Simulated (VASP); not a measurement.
# Ga3P (P3m1) in VASP: single point with PBE

Aim: the single point of Ga3P with PBE.

Everything below comes from runs of VASP 6.6.1. Logs are shortened: lines on timing, memory, paths and dates and some standing lists are left out, and cuts for length are marked.

### Step 1. The cell of the first run

Symmetry: P3m1, No. 156, trigonal system. Conventional cell: a = 4.427 Å, b = 4.427 Å, c = 5.296 Å, α = 90.00°, β = 90.00°, γ = 120.00°. Ga (site symmetry 3m) has 3 Ga at 2.56 Å and 2 P at 2.64 to 2.65 Å within 3.4 Å. Ga (site symmetry 3m) has 5 Ga at 2.56 to 2.65 Å within 3.4 Å. Within 3.4 Å of Ga (site symmetry 3m) lie 3 P at 2.56 Å and 2 Ga at 2.64 to 2.65 Å. Within 3.4 Å of P (site symmetry 3m) lie 5 Ga at 2.56 to 2.65 Å.

The cell was generated, and may not be a known phase.

### Step 2. Single point, PBE

The input, INCAR:

```
ALGO     = Normal         # electronic algorithm
EDIFF    = 1E-6           # SCF threshold, eV
ENCUT    = 500            # plane-wave cutoff, eV
GGA      = PE             # functional
GGA_COMPAT= False        
ISIF     = 2              # what is computed and relaxed
ISMEAR   = 0              # smearing method
LASPH    = True           # aspherical terms in the spheres
LCHARG   = False          # write CHGCAR
LREAL    = False          # projectors in reciprocal space
LWAVE    = False          # write WAVECAR
NBANDS   = 30             # bands
NELM     = 120            # most SCF steps
PREC     = Accurate       # precision mode
SIGMA    = 0.2            # smearing width, eV
```

The input, KPOINTS:

```
k-points
0
Gamma
  5 5 4
```

The input, POSCAR:

```
Ga3P
1.0
    4.4270963289      0.0000000030      0.0000000000
   -2.2135481671      3.8339778843      0.0000000000
    0.0000000000      0.0000000000      5.2958963472
Ga P
3 1
Direct
    0.3333333333      0.6666666667      0.4134311375
    0.0000000000      0.0000000000      0.4221879465
    0.0000000000      0.0000000000      0.9210540259
    0.3333333333      0.6666666667      0.9145523202
```

Potentials or basis: VASP PAW PBE potentials, release 64 (Ga_d, P).

Started as:

```
$ cat potpaw_PBE.64/Ga_d/POTCAR potpaw_PBE.64/P/POTCAR > POTCAR
$ mpirun -np 1 vasp_std > vasp.out
```

OUTCAR:

```text
EDIFF = 1E-6
   ENCUT = 500
   GGA = PE
   ISIF = 2
   ISMEAR = 0
   LASPH = True
   LREAL = False
   NELM = 120
   PREC = Accurate

 ion  position               nearest neighbor table
   1  0.333  0.667  0.413-   2 2.56   2 2.56   2 2.56   4 2.64   4 2.65
   2  0.000  0.000  0.422-   1 2.56   1 2.56   1 2.56   3 2.64   3 2.65
   3  0.000  0.000  0.921-   4 2.56   4 2.56   4 2.56   2 2.64   2 2.65
   4  0.333  0.667  0.915-   3 2.56   3 2.56   3 2.56   1 2.64   1 2.65

  LATTYP: Found a hexagonal cell.
 ALAT       =     4.4270963289
 C/A-ratio  =     1.1962460163

  Lattice vectors:

 A1 = (   4.4270963289,   0.0000000030,   0.0000000000)
 A2 = (  -2.2135481671,   3.8339778843,   0.0000000000)
 A3 = (   0.0000000000,   0.0000000000,   5.2958963472)

Analysis of symmetry for initial positions (statically):
=====================================================================
 Subroutine PRICEL returns:
 Original cell was already a primitive cell.

 Routine SETGRP: Setting up the symmetry group for a
 hexagonal supercell.

 Subroutine GETGRP returns: Found  6 space group operations
 (whereof  6 operations were pure point group operations)
 out of a pool of 24 trial point group operations.

The static configuration has the point symmetry C_3v.

Analysis of symmetry for dynamics (positions and initial velocities):
=====================================================================
 Subroutine PRICEL returns:
 Original cell was already a primitive cell.

 Routine SETGRP: Setting up the symmetry group for a
 hexagonal supercell.

 Subroutine GETGRP returns: Found  6 space group operations
 (whereof  6 operations were pure point group operations)
 out of a pool of 24 trial point group operations.

The dynamic configuration has the point symmetry C_3v.

 Subroutine INISYM returns: Found  6 space group operations
 (whereof  6 operations are pure point group operations),
 and found     1 'primitive' translations

----------------------------------------------------------------------------------------

                                     Primitive cell

  volume of cell :      89.8893

  direct lattice vectors                    reciprocal lattice vectors
     4.427096329  0.000000003  0.000000000     0.225881690  0.130412855  0.000000000
    -2.213548167  3.833977884  0.000000000    -0.000000000  0.260825709  0.000000000
     0.000000000  0.000000000  5.295896347     0.000000000  0.000000000  0.188825448

  length of vectors
     4.427096329  4.427096329  5.295896347     0.260825709  0.260825709  0.188825448

  position of ions in fractional coordinates (direct lattice)
     0.333333333  0.666666667  0.413431137
     0.000000000  0.000000000  0.422187947
     0.000000000  0.000000000  0.921054026
     0.333333333  0.666666667  0.914552320

  ion indices of the primitive-cell ions
   primitive index   ion index
                 1           1
                 2           2
                 3           3
                 4           4

----------------------------------------------------------------------------------------

 KPOINTS: k-points

Automatic generation of k-mesh.
 Grid dimensions read from file:
 generate k-points for:    5    5    4

 Generating k-lattice:

  Cartesian coordinates                     Fractional coordinates (reciprocal lattice)
     0.045176338  0.026082571  0.000000000     0.200000000  0.000000000  0.000000000
    -0.000000000  0.052165142  0.000000000    -0.000000000  0.200000000  0.000000000
     0.000000000  0.000000000  0.047206362     0.000000000  0.000000000  0.250000000

  Length of vectors
     0.052165142  0.052165142  0.047206362

  Shift w.r.t. Gamma in fractional coordinates (k-lattice)
     0.000000000  0.000000000  0.000000000

 Subroutine IBZKPT returns following result:
 ===========================================

 Found     17 irreducible k-points:

 Following reciprocal coordinates:
            Coordinates               Weight
  0.000000  0.000000  0.000000      1.000000
  0.200000 -0.000000  0.000000      6.000000
  0.400000  0.000000  0.000000      6.000000
  0.200000  0.200000  0.000000      6.000000
  0.400000  0.200000  0.000000      6.000000
  0.000000  0.000000  0.250000      2.000000
[... 9 lines left out ...]
  0.200000  0.200000  0.500000      6.000000
  0.400000  0.200000  0.500000      6.000000
   k-points           NKPTS =     17   k-points in BZ     NKDIM =     17   number of bands    NBANDS=     30
   number of dos      NEDOS =    301   number of ions     NIONS =      4
   total plane-waves  NPLWV =  40960
   dimension x,y,z NGX =    32 NGY =   32 NGZ =   40
   dimension x,y,z NGXF=    64 NGYF=   64 NGZF=   80
   ions per type =               3   1
   NGX,Y,Z   is equivalent  to a cutoff of  12.02, 12.02, 12.56 a.u.
   NGXF,Y,Z  is equivalent  to a cutoff of  24.03, 24.03, 25.11 a.u.
 SYSTEM =  unknown system
   PREC   = accura    normal or accurate (medium, high low for compatibility)
   ISTART =      0    job   : 0-new  1-cont  2-samecut
   ICHARG =      2    charge: 1-file 2-atom 10-const
   ISPIN  =      1    spin polarized calculation?
   LNONCOLLINEAR =      F non collinear calculations
   LSORBIT =      F    spin-orbit coupling
   LASPH  =      T    aspherical Exc in radial PAW
   ENCUT  =  500.0 eV  36.75 Ry    6.06 a.u.   8.07  8.07  9.66*2*pi/ulx,y,z
   NELM   =    120;   NELMIN=  2; NELMDL= -5     # of ELM steps
   EDIFF  = 0.1E-05   stopping-criterion for ELM
   LREAL  =      F    real-space projection
   EDIFFG = 0.1E-04   stopping-criterion for IOM
   NSW    =      0    number of steps for IOM
   IBRION =     -1    ionic relax: 0-MD 1-quasi-New 2-CG
   NFREE  =      0    steps in history (QN), initial steepest desc. (CG)
   ISIF   =      2    stress and relaxation
   ISYM   =      2    0-nonsym 1-usesym 2-fastsym
   POTIM  = 0.5000    time-step for ionic-motion
   TEBEG  =    0.0;   TEEND  =   0.0 temperature during run
   PSTRESS=    0.0 pullay stress
   NELECT =      44.0000    total number of electrons
   NUPDOWN=      -1.0000    fix difference up-down
   EMIN   =  10.00;   EMAX   =-10.00  energy-range for DOS
   EFERMI =   0.00;   METHOD = LEGACY
   ISMEAR =     0;   SIGMA  =   0.20  broadening in eV -4-tet -1-fermi 0-gaus
   EFERMI_NEDOS =   21; number of points for ismear=-14 and -15
   IALGO  =     38    algorithm
   IMIX   =      4    mixing-type and parameters
     AMIX     =   0.40;   BMIX     =  1.00
     AMIX_MAG =   1.60;   BMIX_MAG =  1.00
  volume/ion in A,a.u.               =      22.47       151.65
  Fermi-wavevector in a.u.,A,eV,Ry     =   1.290198  2.438121 22.648407  1.664611
  Thomas-Fermi vector in A             =   2.422044
   LORBIT       =      0    0 simple, 1 ext, 2 COOP (PROOUT), +10 PAW based schemes
   GGA     = PE    functional components
   LHFCALC =     F    Hartree Fock is set to
   AEXX    =    0.0000 exact exchange contribution
   IVDW    =     0    specifies the selected vdW correction
   LEPSILON=     F    determine dielectric tensor
   LRPA    =     F    only Hartree local field effects (RPA)
 non-spin polarized calculation
 Gauss-broadening in eV      SIGMA  =   0.20
  energy-cutoff  :      500.00
  volume of cell :       89.89
 maximum number of plane-waves:      2300
   NGX = 17   NGY = 17   NGZ = 19

 number of electron      44.0000012 magnetization

 Free energy of the ion-electron system (eV)
  ---------------------------------------------------
  ext. energy  EPLUGINS =         0.00000000
  ---------------------------------------------------
  free energy    TOTEN  =       -13.43652971 eV

  energy without entropy =      -13.40101714  energy(sigma->0) =      -13.41877342

 E-fermi :   3.8689     XC(G=0):  -9.6497

 val. band max:        3.8665187437   @ k =   0.2000  -0.0000   0.5000
 cond. band min:       3.9991725957   @ k =   0.2000   0.2000   0.0000
 fundamental gap:      0.1326538519
 Fermi energy:         3.8688673584

 k-point     1 :       0.0000    0.0000    0.0000
  band No.  band energies     occupation
      1     -11.1951      2.00000
      2     -10.9969      2.00000
      3     -10.9969      2.00000
      4     -10.9432      2.00000
      5     -10.9432      2.00000
      6     -10.9162      2.00000
[... 22 lines left out ...]
     29      10.1833      0.00000
     30      10.1833      0.00000

 k-point     2 :       0.2000   -0.0000    0.0000
  band No.  band energies     occupation
      1     -11.1925      2.00000
      2     -11.0032      2.00000
      3     -10.9985      2.00000
      4     -10.9919      2.00000
      5     -10.9909      2.00000
      6     -10.9128      2.00000
[... 22 lines left out ...]
     29      10.5694      0.00000
     30      10.8020      0.00000

 k-point     3 :       0.4000    0.0000    0.0000
  band No.  band energies     occupation
      1     -11.1890      2.00000
      2     -11.0505      2.00000
      3     -11.0461      2.00000
      4     -11.0100      2.00000
      5     -10.9887      2.00000
      6     -10.9170      2.00000
[... 22 lines left out ...]
     29      10.0066      0.00000
     30      12.5992      0.00000

 k-point     4 :       0.2000    0.2000    0.0000
  band No.  band energies     occupation
      1     -11.1892      2.00000
      2     -11.0720      2.00000
      3     -11.0125      2.00000
      4     -11.0015      2.00000
      5     -10.9843      2.00000
      6     -10.9114      2.00000
[... 22 lines left out ...]
     29      10.8008      0.00000
     30      11.8011      0.00000

 k-point     5 :       0.4000    0.2000    0.0000
  band No.  band energies     occupation
      1     -11.1869      2.00000
      2     -11.1083      2.00000
      3     -11.0189      2.00000
      4     -11.0059      2.00000
      5     -10.9787      2.00000
      6     -10.9070      2.00000
[... 22 lines left out ...]
     29      12.0483      0.00000
     30      12.3912      0.00000
[... 295 lines left out ...]
     29       9.6618      0.00000
     30      10.9073      0.00000

 k-point    15 :       0.4000    0.0000    0.5000
  band No.  band energies     occupation
      1     -11.0673      2.00000
      2     -11.0452      2.00000
      3     -10.9953      2.00000
      4     -10.9430      2.00000
      5     -10.9214      2.00000
      6     -10.8999      2.00000
[... 22 lines left out ...]
     29      10.4406      0.00000
     30      12.0990      0.00000

 k-point    16 :       0.2000    0.2000    0.5000
  band No.  band energies     occupation
      1     -11.0777      2.00000
      2     -11.0143      2.00000
      3     -10.9965      2.00000
      4     -10.9447      2.00000
      5     -10.9224      2.00000
      6     -10.8994      2.00000
[... 22 lines left out ...]
     29       9.6823      0.00000
     30      10.7838      0.00000

 k-point    17 :       0.4000    0.2000    0.5000
  band No.  band energies     occupation
      1     -11.1093      2.00000
      2     -11.0213      2.00000
      3     -10.9930      2.00000
      4     -10.9520      2.00000
      5     -10.9109      2.00000
      6     -10.8944      2.00000
[... 22 lines left out ...]
     29      10.5457      0.00000
     30      11.2291      0.00000

------------------------ aborting loop because EDIFF is reached ----------------------------------------

  FORCE on cell =-STRESS in cart. coord.  units (eV):
  Direction    XX          YY          ZZ          XY          YZ          ZX
  --------------------------------------------------------------------------------------
  -------------------------------------------------------------------------------------
  Total       -0.0505953     -0.0505953      0.0714139      0.0000000      0.0000000      0.0000000
  in kB       -0.9018050     -0.9018050      1.2728739      0.0000000      0.0000000      0.0000000
  external PRESSURE =      -0.1769121 kB  Pullay stress =       0.0000000 kB

 VOLUME and BASIS-vectors are now :
 -----------------------------------------------------------------------------
  energy-cutoff  :      500.00
  volume of cell :       89.89
      direct lattice vectors                 reciprocal lattice vectors
     4.427096329  0.000000003  0.000000000     0.225881690  0.130412855  0.000000000
    -2.213548167  3.833977884  0.000000000    -0.000000000  0.260825709  0.000000000
     0.000000000  0.000000000  5.295896347     0.000000000  0.000000000  0.188825448

 POSITION                                       TOTAL-FORCE (eV/Angst)
 -----------------------------------------------------------------------------------
     -0.00000      2.55599      2.18949         0.000000      0.000000      0.001357
      0.00000      0.00000      2.23586        -0.000000     -0.000000     -0.020424
      0.00000      0.00000      4.87781        -0.000000     -0.000000      0.001212
     -0.00000      2.55599      4.84337        -0.000000     -0.000000      0.017855
 -----------------------------------------------------------------------------------
    total drift:                               -0.000002      0.000003      0.000796

  FREE ENERGIE OF THE ION-ELECTRON SYSTEM (eV)
  ---------------------------------------------------
  free  energy   TOTEN  =       -13.4365297093 eV

  energy  without entropy=      -13.4010171370  energy(sigma->0) =      -13.41877342
```

Wall time 52 s (1 thread of Intel Xeon (Emerald Rapids), shared host); peak memory 0.2 GiB.

What came out:

```
Free energy            : -13.4365 eV
Pressure               : 0.0 GPa
Largest force          : 0.020 eV/Å
Band gap on the k mesh : zero (bands 22 and 23 overlap by 1.66 eV)
```

Forces in eV/Å, atoms in the order of the input:
```
Ga   0.000  0.000  0.001
Ga   0.000  0.000 -0.020
Ga   0.000  0.000  0.001
P    0.000  0.000  0.018
```

The gap in the log of VASP goes by the Fermi energy; the results here count the filled bands.